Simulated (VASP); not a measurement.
Set up this calculation in VASP 6.6.1, as the native input.

* Task: single point
* Functional: r2SCAN
* Potentials or basis: VASP PAW PBE potentials, release 64 (Zr_sv, V_sv, Os_sv_GW)
* Cutoff: 620 eV
* k mesh: 4 × 4 × 4
* Occupations: gaussian, width 0.1 eV
* Spin: collinear spin, ferromagnetic start
* Starting moments: [0.0, 2.0, 0.0, 0.0, 0.0] μB
* Dipole correction: no
* Further INCAR settings: ALGO = Normal; EDIFF = 1e-06; NBANDS = 48

Crystal: ZrVOs3.

```
Zr V Os
1.0
     4.03070    0.00000    0.00000
     0.00000    4.03070    0.00000
     0.00000    0.00000    4.03070
Zr V Os
1 1 3
Direct
  0.00000 0.00000 0.00000
  0.50000 0.50000 0.50000
  0.00000 0.50000 0.50000
  0.50000 0.00000 0.50000
  0.50000 0.50000 0.00000
```

These files were run (other wordings do the same):

POSCAR

```
ZrVOs3
1.0
    4.0306963755      0.0000000000      0.0000000000
    0.0000000000      4.0306963755      0.0000000000
    0.0000000000      0.0000000000      4.0306963755
Zr V Os
1 1 3
Direct
    0.0000000000      0.0000000000      0.0000000000
    0.5000000000      0.5000000000      0.5000000000
    0.0000000000      0.5000000000      0.5000000000
    0.5000000000      0.0000000000      0.5000000000
    0.5000000000      0.5000000000      0.0000000000
```

INCAR.step1

```
ALGO = Normal
EDIFF = 1E-5
ENCUT = 620
GGA = PE
GGA_COMPAT = False
ISMEAR = 0
ISPIN = 2
LASPH = True
LCHARG = False
LMAXMIX = 4
LREAL = False
LWAVE = True
MAGMOM = 0 2 0 0 0
NBANDS = 48
NELM = 200
PREC = Accurate
SIGMA = 0.1
```

INCAR.step2

```
ALGO = Normal
EDIFF = 1E-6
ENCUT = 620
GGA_COMPAT = False
ISIF = 2
ISMEAR = 0
ISPIN = 2
ISTART = 1
LASPH = True
LCHARG = True
LELF = True
LMAXMIX = 4
LMIXTAU = True
LORBIT = 11
LREAL = False
LVHAR = True
LWAVE = False
MAGMOM = 0 2 0 0 0
METAGGA = R2SCAN
NBANDS = 48
NELM = 200
PREC = Accurate
SIGMA = 0.1
```

KPOINTS

```
k-points
0
Gamma
  4 4 4
```

Potentials or basis: VASP PAW PBE potentials, release 64 (Zr_sv, V_sv, Os_sv_GW).

Run with:

```console
$ cat potpaw_PBE.64/Zr_sv/POTCAR potpaw_PBE.64/V_sv/POTCAR potpaw_PBE.64/Os_sv_GW/POTCAR > POTCAR
$ cp INCAR.step1 INCAR
$ mpirun -np 1 vasp_std > vasp.out
$ cp INCAR.step2 INCAR
$ mpirun -np 1 vasp_std > vasp.out
```

Results of the run:

```yaml
Pressure: 121.0 GPa
Net_moment: 0.00 μB per cell
Valence_electrons_inside_the_program's_atomic_spheres: Zr 9.89; V 13.84; Os 15.79
```

Caveat: the k points lie up to 0.39 Å⁻¹ apart; atoms lie so close that the PAW spheres overlap strongly, which falsifies energies and pressures; the moments typed at the start vanished in this run; the PAW data sets were made with another functional, which shifts forces and pressure a little.

It took 14 min on 1 thread of AMD EPYC 7R43 64-Core Processor (Zen 3), with other jobs on the host, peak memory 0.25 GiB.
